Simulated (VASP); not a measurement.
# KMgI3 (P1) in VASP: relaxation of cell and atoms with PBEsol

Aim: the relaxation of cell and atoms of KMgI3 with PBEsol.

Program: VASP 6.6.1. These are calculated values, not measurements. Logs are shortened: lines on timing, memory, paths and dates and some standing lists are left out, and cuts for length are marked.

## Step 1: The cell of the first run

The typed cell holds 10 atoms: a = 5.741 Å, b = 5.726 Å, c = 11.447 Å, α = 88.45°, β = 89.19°, γ = 90.94°.

## Step 2: Relaxation of cell and atoms, PBEsol

File INCAR:

```
PREC = Accurate ; ENCUT = 600
EDIFF = 1E-7 ; ISMEAR = -1
SIGMA = 0.05 ; LREAL = F
LASPH = T ; NELM = 60
ALGO = Normal ; ISIF = 3
LWAVE = F ; LCHARG = F
GGA = PS ; IBRION = 2
NSW = 100 ; EDIFFG = -0.01
LUSENCCL = F
```

File KPOINTS:

```
regular mesh
0
Gamma
  4 4 2
```

File POSCAR:

```
KMgI3
1.0
    5.7411353109     -0.0472436640      0.0410769991
   -0.0472436640      5.7253338468      0.0778493012
    0.0821539981      0.1556986025     11.4457992014
K Mg I
2 2 6
Direct
    0.0128387093      0.0266251272     -0.0097587017
    0.0165441264      0.0070336770      0.5071705082
    0.4714173361      0.5535068938      0.2316959889
    0.5029998650      0.4912541133      0.7278728472
    0.0087705657      0.5242759715      0.2584543324
    0.4852690536      0.0173543363      0.2464810503
    0.5083178424      0.5028480090     -0.0010859989
   -0.0328204904      0.4837300604      0.7608638887
    0.4959778101      0.0088678256      0.7543754787
    0.5083561086      0.5105640784      0.4955838883
```

Potentials or basis: VASP PAW PBE potentials, release 64 (K_sv, Mg, I).

Started as:

```console
> cat potpaw_PBE.64/K_sv/POTCAR potpaw_PBE.64/Mg/POTCAR potpaw_PBE.64/I/POTCAR > POTCAR
> mpirun -np 1 vasp_std > vasp.out
```

OUTCAR:

```text
PREC = Accurate
   ENCUT = 600
   EDIFF = 1E-7
   ISMEAR = -1
   LREAL = F
   LASPH = T
   NELM = 60
   ISIF = 3
   GGA = PS
   IBRION = 2
   NSW = 100
   EDIFFG = -0.01

 ion  position               nearest neighbor table
   1  0.013  0.027  0.990-   8 3.67
   2  0.017  0.007  0.507-
   3  0.471  0.554  0.232-   6 2.67   5 2.67   7 2.69  10 3.03   6 3.07   5 3.11
   4  0.503  0.491  0.728-  10 2.66   8 2.70   9 2.77   9 2.99   8 3.09   7 3.11
   5  0.009  0.524  0.258-   3 2.67   3 3.11
   6  0.485  0.017  0.246-   3 2.67   3 3.07
   7  0.508  0.503  0.999-   3 2.69   4 3.11
   8  0.967  0.484  0.761-   4 2.70   4 3.09   1 3.67
   9  0.496  0.009  0.754-   4 2.77   4 2.99
  10  0.508  0.511  0.496-   4 2.66   3 3.03

  LATTYP: Found a triclinic cell.
 ALAT       =     5.7260579926
 B/A-ratio  =     2.8659233104
 C/A-ratio  =     1.0026927149
 COS(alpha) =     0.0015132626
 COS(beta)  =     0.0163803303
 COS(gamma) =     0.7167831935

  Lattice vectors:

 A1 = (   0.0472436640,  -5.7253338468,  -0.0778493012)
 A2 = (   0.0123333299, -11.6063662961, -11.6014978038)
 A3 = (   5.7411353109,  -0.0472436640,   0.0410769991)

Analysis of symmetry for initial positions (statically):
=====================================================================
 Subroutine PRICEL returns:
 Original cell was already a primitive cell.

 Routine SETGRP: Setting up the symmetry group for a
 triclinic supercell.

 Subroutine GETGRP returns: Found  1 space group operations
 (whereof  1 operations were pure point group operations)
 out of a pool of  2 trial point group operations.

The static configuration has the point symmetry C_1 .

Analysis of symmetry for dynamics (positions and initial velocities):
=====================================================================
 Subroutine PRICEL returns:
 Original cell was already a primitive cell.

 Routine SETGRP: Setting up the symmetry group for a
 triclinic supercell.

 Subroutine GETGRP returns: Found  1 space group operations
 (whereof  1 operations were pure point group operations)
 out of a pool of  2 trial point group operations.

The dynamic configuration has the point symmetry C_1 .

 Subroutine INISYM returns: Found  1 space group operations
 (whereof  1 operations are pure point group operations),
 and found     1 'primitive' translations

----------------------------------------------------------------------------------------
[... 105 lines left out ...]
   LREAL  =      F    real-space projection
   EDIFFG = -.1E-01   stopping-criterion for IOM
   NSW    =    100    number of steps for IOM
   IBRION =      2    ionic relax: 0-MD 1-quasi-New 2-CG
   NFREE  =      1    steps in history (QN), initial steepest desc. (CG)
   ISIF   =      3    stress and relaxation
   ISYM   =      2    0-nonsym 1-usesym 2-fastsym
   POTIM  = 0.5000    time-step for ionic-motion
   TEBEG  =    0.0;   TEEND  =   0.0 temperature during run
   PSTRESS=    0.0 pullay stress
   NELECT =      64.0000    total number of electrons
   NUPDOWN=      -1.0000    fix difference up-down
   EMIN   =  10.00;   EMAX   =-10.00  energy-range for DOS
   EFERMI =   0.00;   METHOD = LEGACY
   ISMEAR =    -1;   SIGMA  =   0.05  broadening in eV -4-tet -1-fermi 0-gaus
   EFERMI_NEDOS =   21; number of points for ismear=-14 and -15
   IALGO  =     38    algorithm
   IMIX   =      4    mixing-type and parameters
     AMIX     =   0.40;   BMIX     =  1.00
     AMIX_MAG =   1.60;   BMIX_MAG =  1.00
  volume/ion in A,a.u.               =      37.61       253.81
  Fermi-wavevector in a.u.,A,eV,Ry     =   0.907188  1.714338 11.197472  0.822991
  Thomas-Fermi vector in A             =   2.030966
   LORBIT       =      0    0 simple, 1 ext, 2 COOP (PROOUT), +10 PAW based schemes
   GGA     = PS    functional components
   LHFCALC =     F    Hartree Fock is set to
   AEXX    =    0.0000 exact exchange contribution
   IVDW    =     0    specifies the selected vdW correction
   LEPSILON=     F    determine dielectric tensor
   LRPA    =     F    only Hartree local field effects (RPA)
 conjugate gradient relaxation of ions
 non-spin polarized calculation
  energy-cutoff  :      600.00
  volume of cell :      376.11
 maximum number of plane-waves:     12576
 NGX is ok and might be reduce to    48
   NGX = 23   NGY = 23   NGZ = 45

--------------------------------------- Ionic step        1  -------------------------------------------

 number of electron      64.0000000 magnetization

 Free energy of the ion-electron system (eV)
  ---------------------------------------------------
  ext. energy  EPLUGINS =         0.00000000
  ---------------------------------------------------
  free energy    TOTEN  =       -27.20184791 eV

  energy without entropy =      -27.20184746  energy(sigma->0) =      -27.20184768

------------------------ aborting loop because EDIFF is reached ----------------------------------------

  FORCE on cell =-STRESS in cart. coord.  units (eV):
  Direction    XX          YY          ZZ          XY          YZ          ZX
  --------------------------------------------------------------------------------------
  -------------------------------------------------------------------------------------
  Total        2.1478039      2.0161223      2.6500692      0.7162339     -0.6678212     -0.4831873
  in kB        9.1494151      8.5884657     11.2890115      3.0510798     -2.8448470     -2.0583261
  external PRESSURE =       9.6756308 kB  Pullay stress =       0.0000000 kB
[... 113 lines left out ...]
  FREE ENERGIE OF THE ION-ELECTRON SYSTEM (eV)
  ---------------------------------------------------
  free  energy   TOTEN  =       -27.4106276547 eV

  energy  without entropy=      -27.4106257006  energy(sigma->0) =      -27.41062668

[... ionic steps 4 to 47 ...]

--------------------------------------- Ionic step       48  -------------------------------------------

 number of electron      63.9999998 magnetization

------------------------ aborting loop because EDIFF is reached ----------------------------------------
[... 83 lines left out ...]
--------------------------------------- Ionic step       50  -------------------------------------------

 number of electron      63.9999999 magnetization

 Free energy of the ion-electron system (eV)
  ---------------------------------------------------
  ext. energy  EPLUGINS =         0.00000000
  ---------------------------------------------------
  free energy    TOTEN  =       -27.55069680 eV

  energy without entropy =      -27.55069549  energy(sigma->0) =      -27.55069615

 E-fermi :   2.2179     XC(G=0):  -7.8790

 val. band max:        1.5636473607   @ k =   0.5000   0.5000   0.0000
 cond. band min:       2.7706366829   @ k =   0.0000   0.0000   0.0000
 fundamental gap:      1.2069893222
 Fermi energy:         2.2179253029

 k-point     1 :       0.0000    0.0000    0.0000
  band No.  band energies     occupation
      1     -27.9774      2.00000
      2     -27.9736      2.00000
      3     -11.5295      2.00000
      4     -11.5158      2.00000
      5     -11.5115      2.00000
      6     -11.5055      2.00000
[... 846 lines left out ...]
  FREE ENERGIE OF THE ION-ELECTRON SYSTEM (eV)
  ---------------------------------------------------
  free  energy   TOTEN  =       -27.5506968019 eV

  energy  without entropy=      -27.5506954894  energy(sigma->0) =      -27.55069615

 reached required accuracy - stopping structural energy minimisation
```

OSZICAR:

```text
N       E                     dE             d eps       ncg     rms          rms(c)
DAV:   1     0.432443650541E+03    0.43244E+03   -0.26599E+04  1520   0.154E+03
[... 501 lines left out ...]
DAV:   2    -0.275507621382E+02    0.84571E-04   -0.10797E-03  1736   0.165E-01    0.436E-02
DAV:   3    -0.275507073784E+02    0.54760E-04   -0.89025E-05  1816   0.431E-02    0.219E-02
DAV:   4    -0.275506965815E+02    0.10797E-04   -0.21927E-05  2040   0.203E-02    0.142E-02
DAV:   5    -0.275506963896E+02    0.19194E-06   -0.32155E-06  2384   0.789E-03    0.426E-03
DAV:   6    -0.275506966805E+02   -0.29093E-06   -0.78781E-07  2080   0.394E-03    0.194E-03
DAV:   7    -0.275506967960E+02   -0.11552E-06   -0.10577E-07  1108   0.166E-03    0.657E-04
DAV:   8    -0.275506968019E+02   -0.59472E-08   -0.27993E-08  1042   0.853E-04
  50 F= -.27550697E+02 E0= -.27550696E+02  d E =-.129468E-03
```

Run time: 64 min. Hardware: 1 × NVIDIA H100 80GB with 1 thread of Intel Xeon Platinum 8481C at 2.70GHz (Sapphire Rapids), shared host; peak memory 1.6 GiB.

Results:

```yaml
Free_energy: -27.5507 eV
Relaxed_volume: 38.26 Å³/atom
Relaxed_cell: a = 5.773 Å, b = 5.757 Å, c = 11.511 Å, α = 89.99°, β = 89.99°, γ = 89.79°
Space_group_after_relaxing_to_0.1_Å: Pm (No. 6)
Energy_gained_by_relaxing: 34.9 meV/atom
Ionic_steps: 50
Pressure_after_relaxing: 0.0 GPa
Largest_force_after_relaxing: 0.008 eV/Å
Band_gap_on_the_k_mesh: 1.21 eV (least direct gap 1.73 eV)
```

Forces in eV/Å, atoms in the order of the input:
```
K    0.000 -0.004  0.004
K   -0.001  0.003 -0.006
Mg  -0.001  0.002  0.004
Mg   0.000 -0.002 -0.002
I   -0.001  0.005  0.000
I   -0.004  0.002  0.001
I   -0.001  0.004  0.000
I    0.001 -0.007 -0.002
I    0.003 -0.002 -0.002
I    0.004  0.000  0.003
```

The path:
| step | energy change (eV) | largest force (eV/Å) | pressure (GPa) | volume (Å³) |
| --- | --- | --- | --- | --- |
| 1 | 0.0000 | 1.0021 | 0.97 | 376.11 |
| 3 | -0.2088 | 0.3637 | -0.66 | 397.22 |
| 5 | -0.2958 | 0.1203 | 0.10 | 379.46 |
| 7 | -0.3097 | 0.1147 | -0.10 | 382.87 |
| 9 | -0.3262 | 0.1074 | 0.15 | 378.43 |
| 11 | -0.3311 | 0.1209 | 0.15 | 378.28 |
| 13 | -0.3392 | 0.0868 | -0.03 | 381.39 |
| 15 | -0.3419 | 0.0343 | 0.01 | 380.53 |
| 17 | -0.3426 | 0.0239 | -0.03 | 381.36 |
| 19 | -0.3431 | 0.0262 | 0.04 | 380.15 |
| 21 | -0.3440 | 0.0210 | 0.00 | 380.76 |
| 23 | -0.3441 | 0.0302 | -0.02 | 381.20 |
| 25 | -0.3449 | 0.0260 | 0.03 | 380.43 |
| 27 | -0.3451 | 0.0200 | -0.03 | 381.42 |
| 29 | -0.3455 | 0.0174 | 0.01 | 380.75 |
| 31 | -0.3460 | 0.0240 | -0.01 | 381.25 |
| 33 | -0.3466 | 0.0185 | 0.03 | 380.82 |
| 35 | -0.3468 | 0.0178 | -0.02 | 381.85 |
| 37 | -0.3472 | 0.0297 | 0.02 | 381.41 |
| 39 | -0.3476 | 0.0155 | 0.00 | 381.72 |
| 41 | -0.3480 | 0.0150 | 0.00 | 381.96 |
| 43 | -0.3481 | 0.0206 | 0.02 | 381.91 |
| 45 | -0.3485 | 0.0145 | -0.04 | 383.33 |
| 47 | -0.3487 | 0.0179 | -0.01 | 382.89 |
| 49 | -0.3488 | 0.0144 | 0.00 | 382.83 |
| 50 | -0.3488 | 0.0076 | 0.01 | 382.58 |

Final structure:
```
CELL_PARAMETERS angstrom
5.77316 0.01099 0.00081
0.01037 5.75702 0.00087
0.00114 -0.00002 11.51084
ATOMIC_POSITIONS crystal
K 0.04538 0.03597 0.99648
K 0.05634 0.01679 0.49794
Mg 0.49090 0.50820 0.24682
Mg 0.48994 0.51243 0.74704
I 0.98719 0.49976 0.24768
I 0.48168 0.00713 0.24630
I 0.48213 0.50973 0.99700
I 0.98607 0.51324 0.74724
I 0.47866 0.01207 0.74802
I 0.47938 0.51074 0.49713
```

Caveat: the PAW data sets were made with another functional, which shifts forces and pressure a little; spin-orbit coupling is left out, which moves the levels of the heavy elements.
